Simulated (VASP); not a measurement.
# Al15N15O (a cell with a defect) in VASP: further runs

Runs on Al15N15O (a cell with a defect). Level: PBE. Tasks: electric field gradients.

Everything below comes from runs of VASP 6.6.1. Logs are shortened: lines on timing, memory, paths and dates and some standing lists are left out, and cuts for length are marked.

### Step 1. The cell of the first run

The cell holds a defect, 31 atoms: a = 6.260 Å, b = 6.260 Å, c = 10.035 Å, α = 90.00°, β = 90.00°, γ = 120.00°.

### Step 2. Electric field gradients, PBE, collinear spin

INCAR reads:

```
PREC     = Accurate       # precision mode
ENCUT    = 520            # plane-wave cutoff, eV
EDIFF    = 1E-8           # SCF threshold, eV
ISMEAR   = -1             # smearing method
SIGMA    = 0.01           # smearing width, eV
LREAL    = Auto         
LASPH    = T              # aspherical terms in the spheres
NELM     = 200            # most SCF steps
ALGO     = Normal         # electronic algorithm
ISIF     = 2              # what is computed and relaxed
LWAVE    = F              # write WAVECAR
LCHARG   = F              # write CHGCAR
ISPIN    = 2              # spin polarisation
MAGMOM   = 0 0 0 0 0 0 0 0 0 0 0 0 0 0 0 0 0.01 0.01 0.13 0.31 0 0.01 0 0.3 0 0.01 0 0 0 0 0 # initial moments
LORBIT   = 11             # projections on sites
NUPDOWN  = 1.0            # fixed moment
GGA      = PE             # functional
LEFG     = T            
NELECT   = 127.0        
NBANDS   = 88             # bands
GGA_COMPAT= F            
ISYM     = -1           
KPAR     = 1
```

KPOINTS reads:

```
explicit points
4
Reciprocal
  0.25000000   0.25000000   0.25000000 2
  0.25000000   0.25000000   0.75000000 2
  0.25000000   0.75000000   0.25000000 2
  0.25000000   0.75000000   0.75000000 2
```

POSCAR reads:

```
Al15N15O
1.0
    6.2595139128      0.0000000578      0.0000000000
   -3.1297570064      5.4208980350      0.0000000000
    0.0000000000      0.0000000000     10.0348065929
Al O N
15 1 15
Direct
    0.3329489044      0.1674328947      0.2522640483
    0.3287629858      0.1712145452      0.7486265158
    0.1646386221      0.3352905058      0.9978082653
    0.3360141811      0.6666932493      0.2544204824
    0.1691601722      0.8324239610      0.4994491612
    0.3300127074      0.6653614644      0.7467072544
    0.1664139120      0.8351848322      1.0012378065
    0.8330986460      0.1641516219      0.2543819947
    0.6673700406      0.3304449817      0.4994394814
    0.8347143191      0.1700032324      0.7467638751
    0.6647801999      0.3337025371      1.0012861452
    0.8333313203      0.6669881095      0.2503624953
    0.6679116415      0.8318309061      0.5033739751
    0.8324524514      0.6676022840      0.7496320982
    0.6652682571      0.8347849115      0.9990941696
    0.3435809465      0.1566612426      0.4340190909
    0.1680885356      0.3320920350      0.1908152007
    0.3314353459      0.1682107384      0.9413034946
    0.1651022040      0.3350721551      0.7041628206
    0.3536830411      0.7002324325      0.4373866097
    0.1680071529      0.8333513313      0.1908838099
    0.3313139494      0.6719635383      0.9406679992
    0.1672761432      0.8371670773      0.6887553361
    0.7987248822      0.1454107298      0.4371142566
    0.6673001041      0.3328005908      0.1908190491
    0.8279327046      0.1687319961      0.9407675449
    0.6631253365      0.3328582824      0.6887963275
    0.8338895937      0.6660061551      0.4399942314
    0.6692348870      0.8308488427      0.1873099690
    0.8318244939      0.6682199118      0.9398842040
    0.6673576731      0.8325804392      0.6936233211
```

Potentials or basis: VASP PAW PBE potentials, release 64 (Al, O, N).

Run with:

```bash
> cat potpaw_PBE.64/Al/POTCAR potpaw_PBE.64/O/POTCAR potpaw_PBE.64/N/POTCAR > POTCAR
> mpirun -np 4 vasp_std > vasp.out
```

OUTCAR:

```text
PREC = Accurate
   ENCUT = 520
   EDIFF = 1E-8
   ISMEAR = -1
   LREAL = Auto
   LASPH = T
   NELM = 200
   ISIF = 2
   ISPIN = 2
   LORBIT = 11
   NUPDOWN = 1.0
   GGA = PE
   NELECT = 127.0
   ISYM = -1

 ion  position               nearest neighbor table
   1  0.333  0.167  0.252-  16 1.83  17 1.89  21 1.91  25 1.91   9 3.07   5 3.07  11 3.09   7 3.10
                             4 3.12   8 3.12  12 3.13  12 3.13   3 3.14   8 3.14   4 3.14
   2  0.329  0.171  0.749-  19 1.83  23 1.91  27 1.91  18 1.93   3 3.07  10 3.09   6 3.09   9 3.10
                             5 3.10   7 3.12  11 3.12  14 3.13  14 3.13   6 3.17  10 3.17
   3  0.165  0.335  0.998-  18 1.90  26 1.91  22 1.91  17 1.94   2 3.07  10 3.09   6 3.09   7 3.12
                            11 3.12  15 3.13  15 3.13  11 3.14   7 3.14   1 3.14   4 3.14   8 3.14
   4  0.336  0.667  0.254-  20 1.85  17 1.92  21 1.92  29 1.93   5 3.05  13 3.08  12 3.11   8 3.11
                             1 3.12  15 3.12   7 3.13   3 3.14   1 3.14   8 3.15  12 3.15
   5  0.169  0.832  0.499-  20 1.83  16 1.88  23 1.90  28 1.91   4 3.05   6 3.05   1 3.07  12 3.09
                             2 3.10  14 3.10   9 3.12  13 3.12  13 3.14   9 3.14
   6  0.330  0.665  0.747-  19 1.84  23 1.90  31 1.90  22 1.95   5 3.05  13 3.05   2 3.09   3 3.09
                            10 3.10  15 3.12  14 3.12   7 3.13  14 3.14  10 3.16   2 3.17
   7  0.166  0.835  0.001-  22 1.88  18 1.90  21 1.90  30 1.92  12 3.08   1 3.10  14 3.11  11 3.12
                             2 3.12   3 3.12  15 3.12   6 3.13   4 3.13  15 3.14   3 3.14  11 3.14
   8  0.833  0.164  0.254-  24 1.84  25 1.92  17 1.92  29 1.93   9 3.05  13 3.08   4 3.11  12 3.11
                             1 3.12  15 3.12  11 3.13   3 3.14   1 3.14   4 3.15  12 3.15
   9  0.667  0.330  0.499-  24 1.83  16 1.88  27 1.90  28 1.91   8 3.05  10 3.05   1 3.07  12 3.09
[... 15 lines left out ...]
  18  0.331  0.168  0.941-   3 1.90   7 1.90  11 1.90   2 1.93
  19  0.165  0.335  0.704-   2 1.83   6 1.84  10 1.84
  20  0.354  0.700  0.437-   5 1.83  13 1.83   4 1.85
  21  0.168  0.833  0.191-   7 1.90  12 1.91   1 1.91   4 1.92
  22  0.331  0.672  0.941-   7 1.88  15 1.90   3 1.91   6 1.95
  23  0.167  0.837  0.689-   5 1.90   6 1.90   2 1.91  14 1.92
  24  0.799  0.145  0.437-  13 1.83   9 1.83   8 1.84
  25  0.667  0.333  0.191-  11 1.90  12 1.91   1 1.91   8 1.92
  26  0.828  0.169  0.941-  11 1.88  15 1.90   3 1.91  10 1.95
  27  0.663  0.333  0.689-   9 1.90  10 1.90   2 1.91  14 1.91
  28  0.834  0.666  0.440-  12 1.90  13 1.91   5 1.91   9 1.91
  29  0.669  0.831  0.187-  12 1.89  15 1.89   4 1.93   8 1.93
  30  0.832  0.668  0.940-  15 1.90  14 1.91  11 1.92   7 1.92
  31  0.667  0.833  0.694-  14 1.88   6 1.90  10 1.91  13 1.91

IMPORTANT INFORMATION: All symmetrisations will be switched off!
NOSYMM: (Re-)initialisation of all symmetry stuff for point group C_1.
[... 821 lines left out ...]
      1.52204      0.92814      7.51232        -0.051403      0.041411     -0.032345
     -0.01882      1.81758     10.01281        -0.113463      0.068115     -0.264462
      0.01670      3.61408      2.55306         0.094058     -0.035233     -0.291226
     -1.54642      4.51249      5.01188        -0.217439      0.167988      0.034851
     -0.01670      3.60686      7.49306         0.116501     -0.304355     -0.024030
[... 23 lines left out ...]
      3.11545      3.62235      9.43156         0.208664     -0.120579      0.087243
      1.57156      4.51333      6.96038        -0.189241      0.118809     -0.116770
 -----------------------------------------------------------------------------------
    total drift:                               -0.006744      0.007972      0.006151

  FREE ENERGIE OF THE ION-ELECTRON SYSTEM (eV)
  ---------------------------------------------------
  free  energy   TOTEN  =      -220.9050786570 eV

  energy  without entropy=     -220.9050786569  energy(sigma->0) =     -220.90507866

 Electric field gradients (V/A^2)
---------------------------------------------------------------------
 ion       V_xx      V_yy      V_zz      V_xy      V_xz      V_yz
---------------------------------------------------------------------
   1      -6.701    -4.255    10.957     2.403    -5.592     3.145
   2     -13.415    -0.611    14.026    11.369    -2.286     1.246
   3      -5.376    -4.166     9.541     1.045     0.094    -0.068
   4       7.976     4.941   -12.917    -0.035     0.224    -6.683
   5     -18.408    20.817    -2.409     0.946    10.700    -7.881
   6       2.447   -20.297    17.849    -0.470    -0.725    -1.569
[... 23 lines left out ...]
  30       0.573     0.603    -1.176     0.087     0.421    -0.222
  31       2.023    -0.889    -1.134    -2.547    -2.003     1.202
---------------------------------------------------------------------

 Electric field gradients after diagonalization (V/A^2)
 (convention: |V_zz| > |V_xx| > |V_yy|)
----------------------------------------------------------------------
 ion       V_xx      V_yy      V_zz     asymmetry (V_yy - V_xx)/ V_zz
----------------------------------------------------------------------
   1     -10.125    -2.784    12.910       0.569
   2      14.224     6.034   -20.259       0.404
   3      -5.979    -3.563     9.542       0.253
   4       7.991     7.152   -15.142       0.055
   5      23.371     0.838   -24.209       0.931
   6      17.946     2.426   -20.372       0.762
[... 23 lines left out ...]
  30       0.690     0.611    -1.302       0.061
  31      -2.370    -2.103     4.473       0.060
----------------------------------------------------------------------

           NMR quadrupolar parameters

 Cq : quadrupolar parameter    Cq=e*Q*V_zz/h
 eta: asymmetry parameters     (V_yy - V_xx)/ V_zz
 Q  : nuclear electric quadrupole moment in mb (millibarn)
----------------------------------------------------------------------
 ion       Cq(MHz)       eta       Q (mb)
----------------------------------------------------------------------
   1       0.031       0.569       1.000
   2      -0.049       0.404       1.000
   3       0.023       0.253       1.000
   4      -0.037       0.055       1.000
   5      -0.059       0.931       1.000
   6      -0.049       0.762       1.000
[... 23 lines left out ...]
  30      -0.003       0.061       1.000
  31       0.011       0.060       1.000
----------------------------------------------------------------------

 total charge

# of ion       s       p       d       tot
------------------------------------------
    1        0.364   0.426   0.000   0.791
    2        0.372   0.444   0.000   0.815
    3        0.366   0.427   0.000   0.793
    4        0.370   0.436   0.000   0.806
    5        0.367   0.430   0.000   0.797
    6        0.370   0.440   0.000   0.810
[... 23 lines left out ...]
   30        1.223   2.628   0.000   3.851
   31        1.223   2.641   0.000   3.865
--------------------------------------------------
tot         25.504  49.368   0.000  74.872

 magnetization (x)

# of ion       s       p       d       tot
------------------------------------------
    1       -0.000   0.000   0.000   0.000
    2       -0.000  -0.000   0.000  -0.001
    3        0.000  -0.000   0.000   0.000
    4       -0.001  -0.001   0.000  -0.002
    5       -0.001  -0.001   0.000  -0.002
    6       -0.000  -0.001   0.000  -0.001
[... 23 lines left out ...]
   30       -0.000   0.000   0.000  -0.000
   31       -0.000  -0.001   0.000  -0.002
--------------------------------------------------
tot          0.014   0.667   0.000   0.680
```

stdout:

```text
POSCAR found type information on POSCAR AlO N
 POSCAR found :  3 types and      31 ions
 scaLAPACK will be used
 LDA part: xc-table for (Slater+PW92), standard interpolation
 POSCAR, INCAR and KPOINTS ok, starting setup
 FFT: planning ... GRIDC
 FFT: planning ... GRID_SOFT
 FFT: planning ... GRID
 WAVECAR not read
 entering main loop
 the old and the new charge density differ
 old charge density:   126.00000 new  127.00000
    0.339E+01
ion   1
     0.0000349    -0.1302212    -0.1813292    -0.4336715     0.3226731     0.0655116
     0.0000480    -0.1302212    -0.1813292    -0.4336715     0.3226731     0.0655116
     0.0000661    -0.1302212    -0.1813292    -0.4336715     0.3226731     0.0655116
     0.0000910    -0.1302212    -0.1813292    -0.4336715     0.3226731     0.0655116

     0.0000349    -2.0231717    -2.7776713    -8.4337765     4.9429056     1.0195613
     0.0000480    -2.0231700    -2.7776689    -8.4337693     4.9429015     1.0195605
     0.0000661    -2.0231672    -2.7776650    -8.4337571     4.9428945     1.0195590
     0.0000910    -2.0231624    -2.7776586    -8.4337370     4.9428830     1.0195567
[... 100 lines left out ...]
ion  11
     0.0000349    -0.1043416     0.0966147    -0.1419229    -0.0993790     0.1245363
     0.0000480    -0.1043416     0.0966147    -0.1419229    -0.0993790     0.1245363
     0.0000661    -0.1043416     0.0966147    -0.1419229    -0.0993790     0.1245363
     0.0000910    -0.1043416     0.0966147    -0.1419229    -0.0993790     0.1245363

     0.0000349    -1.5206178     1.5277998    -2.2646497    -1.5891113     1.8732871
     0.0000480    -1.5206165     1.5277985    -2.2646478    -1.5891099     1.8732855
     0.0000661    -1.5206144     1.5277963    -2.2646446    -1.5891077     1.8732829
     0.0000910    -1.5206109     1.5277927    -2.2646
```

Wall time 3 min (4 MPI ranks of Intel Xeon 6975P-C (Granite Rapids), shared host); peak memory 0.27 GiB.

Results:

```yaml
Free_energy: -220.9051 eV
Largest_force: 0.440 eV/Å
Net_moment: 1.00 μB per cell
Site_moments: Al +0.00, -0.00, -0.01 (each value once); O +0.00; N +0.01, +0.12, +0.27, +0.00, -0.00 (each value once) μB
Largest_electric_field_gradient_by_atom: Al +12.9, -20.3, +9.5, -15.1, -24.2, -20.4, -4.9, -15.4, -24.3, -4.8, -4.2, +12.8, -5.6, +1.9 (each value once); O -67.1; N +2.0, -2.4, +9.7, +38.4, +3.2, -4.3, +3.6, +38.1, +3.3, -4.2, +6.4, -5.7, -1.3, +4.5 (each value once) V/Å²
Valence_electrons_inside_the_program's_atomic_spheres: Al 0.79, 0.81, 0.80, 0.84 (each value once); O 5.13; N 3.84, 3.85, 3.81, 3.80, 3.87 (each value once)
```

Forces on the atoms (eV/Å):
```
Al   0.120 -0.067 -0.168
Al  -0.051  0.041 -0.032
Al  -0.113  0.068 -0.264
Al   0.094 -0.035 -0.291
Al  -0.217  0.168  0.035
Al   0.117 -0.304 -0.024
Al  -0.086  0.115 -0.137
Al   0.110 -0.069 -0.311
Al  -0.247  0.131  0.043
Al   0.326  0.052 -0.025
Al  -0.150  0.013 -0.156
Al   0.119 -0.050 -0.146
Al   0.186 -0.129  0.203
Al   0.157 -0.089 -0.081
Al  -0.174  0.096 -0.123
O    0.283 -0.183  0.031
N   -0.211  0.110  0.175
N    0.262 -0.127  0.194
N   -0.203  0.104  0.376
N   -0.039 -0.083 -0.098
N   -0.201  0.066  0.161
N    0.210 -0.063  0.131
N   -0.160  0.074  0.041
N    0.058  0.111 -0.078
N   -0.179  0.103  0.167
N    0.166 -0.152  0.121
N   -0.160  0.088  0.036
N    0.113 -0.072  0.107
N   -0.147  0.086  0.144
N    0.209 -0.121  0.087
N   -0.189  0.119 -0.117
```

Electric field gradients, principal values (V/Å²):
| atom | least | middle | greatest (by size) |
| --- | --- | --- | --- |
| 1 Al | -2.784 | -10.125 | 12.910 |
| 2 Al | 6.034 | 14.224 | -20.259 |
| 3 Al | -3.563 | -5.979 | 9.542 |
| 4 Al | 7.152 | 7.991 | -15.142 |
| 5 Al | 0.838 | 23.371 | -24.209 |
| 6 Al | 2.426 | 17.946 | -20.372 |
| 7 Al | 0.754 | 4.153 | -4.908 |
| 8 Al | 7.550 | 7.838 | -15.387 |
| 9 Al | 1.246 | 23.012 | -24.259 |
| 10 Al | 2.354 | 17.940 | -20.294 |
| 11 Al | 0.824 | 3.997 | -4.822 |
| 12 Al | 0.417 | 3.803 | -4.220 |
| 13 Al | -1.138 | -11.707 | 12.845 |
| 14 Al | 0.848 | 4.761 | -5.609 |
| 15 Al | -0.148 | -1.745 | 1.892 |
| 16 O | 31.755 | 35.318 | -67.072 |
| 17 N | -0.502 | -1.452 | 1.954 |
| 18 N | 0.975 | 1.445 | -2.421 |
| 19 N | -3.733 | -6.000 | 9.733 |
| 20 N | -17.248 | -21.130 | 38.378 |
| 21 N | -0.625 | -2.559 | 3.184 |
| 22 N | 1.316 | 2.977 | -4.293 |
| 23 N | -0.583 | -3.013 | 3.595 |
| 24 N | -17.134 | -20.976 | 38.110 |
| 25 N | -0.696 | -2.585 | 3.281 |
| 26 N | 1.294 | 2.944 | -4.238 |
| 27 N | -0.683 | -2.905 | 3.587 |
| 28 N | -2.052 | -4.373 | 6.425 |
| 29 N | 2.490 | 3.160 | -5.651 |
| 30 N | 0.611 | 0.690 | -1.302 |
| 31 N | -2.103 | -2.370 | 4.473 |

Caveat: the cell carries a net charge on a neutralising background, which shifts energy and pressure; without QUAD_EFG the Cq values of the log hold for a quadrupole moment of 1 mb, not for the nuclei; the total moment is fixed, so each spin has its own Fermi level and the state may be an excited one.

[end of part 1 of 4]
